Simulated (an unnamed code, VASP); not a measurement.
Si3P4: VASP beside the unnamed code

INCAR

```
SYSTEM = Si3P4
PREC = Accurate
ENCUT = 500
EDIFF = 1E-7
ISMEAR = 0
SIGMA = 0.1
LREAL = .FALSE.
LASPH = .TRUE.
NELM = 120
ALGO = Normal
ISIF = 3
LWAVE = .FALSE.
LCHARG = .FALSE.
GGA = PE
IBRION = 2
NSW = 90
EDIFFG = -0.04
GGA_COMPAT = .FALSE.
NELMIN = 4
```

The input KPOINTS:

```
Automatic mesh
0
G
  4 4 4
  0 0 0
```

File POSCAR:

```
Si3P4
1.0
   -3.1651270300      3.1651270300      5.1838909500
    3.1651270300     -3.1651270300      5.1838909500
    3.1651270300      3.1651270300     -5.1838909500
Si P
6 8
Direct
    0.0000000000      0.0000000000      0.0000000000
    0.7500000000      0.2500000000      0.5000000000
    0.8750000000      0.6250000000      0.2500000000
    0.3750000000      0.6250000000      0.2500000000
    0.3750000000      0.6250000000      0.7500000000
    0.3750000000      0.1250000000      0.7500000000
    0.6061000200      0.3839000000      0.2222000200
    0.1339000000      0.4116999800      0.2777999800
    0.1616999800      0.3839000000      0.7777999800
    0.1339000000      0.8561000200      0.7222000200
    0.1438999800      0.8661000000      0.2777999800
    0.6161000000      0.3938999800      0.7777999800
    0.5883000200      0.8661000000      0.7222000200
    0.6161000000      0.8383000200      0.2222000200
```

Input for the unnamed code:

```yaml
crystal:
  lattice:
    - [-3.16512703, 3.16512703, 5.18389095]
    - [3.16512703, -3.16512703, 5.18389095]
    - [3.16512703, 3.16512703, -5.18389095]
  atoms:
    - { symbol: Si, position: [0.0, 0.0, 0.0] }
    - { symbol: Si, position: [0.75, 0.25, 0.5] }
    - { symbol: Si, position: [0.875, 0.625, 0.25] }
    - { symbol: Si, position: [0.375, 0.625, 0.25] }
    - { symbol: Si, position: [0.375, 0.625, 0.75] }
    - { symbol: Si, position: [0.375, 0.125, 0.75] }
    - { symbol: P, position: [0.60610002, 0.3839, 0.22220002] }
    - { symbol: P, position: [0.1339, 0.41169998, 0.27779998] }
    - { symbol: P, position: [0.16169998, 0.3839, 0.77779998] }
    - { symbol: P, position: [0.1339, 0.85610002, 0.72220002] }
    - { symbol: P, position: [0.14389998, 0.8661, 0.27779998] }
    - { symbol: P, position: [0.6161, 0.39389998, 0.77779998] }
    - { symbol: P, position: [0.58830002, 0.8661, 0.72220002] }
    - { symbol: P, position: [0.6161, 0.83830002, 0.22220002] }
basis:
  ecutwfc: 420
kpoints:
  mp_grid: { grid: [4, 4, 4] }
hamiltonian:
  xc: pbe
scf:
  occupations: { method: gaussian, width: 0.1 }
  lower_state_search: "off"
output:
  forces: true
  stress: true
  eigenvalues: true
relax:
  adjacent_minimum: "off"
  f_tol: 0.04
  max_steps: 70
  cell: { stress_tol: 0.4 }
```

Alike in both runs: task relaxation of cell and atoms; functional PBE; k mesh 4 × 4 × 4; occupations gaussian, width 0.1 eV; no spin polarisation.

|  | VASP | unnamed code |
| --- | --- | --- |
| version | VASP 6.6.1 | unnamed code |
| potentials or method | VASP PAW PBE potentials, release 64 (Si, P) | scalar-relativistic, plane waves, PAW |
| plane-wave cutoff (eV) | 500 | 420 |
| valence electrons in the cell | 64 | 64 |

```csv
,VASP,unnamed code,unnamed code less VASP
"gap on the k mesh at the Fermi level, each at its own relaxed structure (eV)",none,none,-
relaxed volume (Å³/atom),17.24,17.30,+0.058
relaxed length of the cell vector where the two differ most in proportion (Å),6.992,7.001,+0.0081
```

A gap of «none» marks a metal or a gap that the smearing closes.

Noted on VASP's run: the volume moved by over 15 %.

Time and hardware:

- unnamed code: 59 s of wall time on 1 thread of an Intel Xeon Platinum 8488C (Sapphire Rapids), started by `dft run input.yaml --threads 1 --pin off --max-ram 2560MiB --backend cpu --events-out ev --progress --plain --runs-dir out`.

Each run was timed once on a shared host, so it is rough. The unnamed code's time covers its whole relaxation, of 7 steps. The unnamed code was a development build. These times show the scale of the cost.
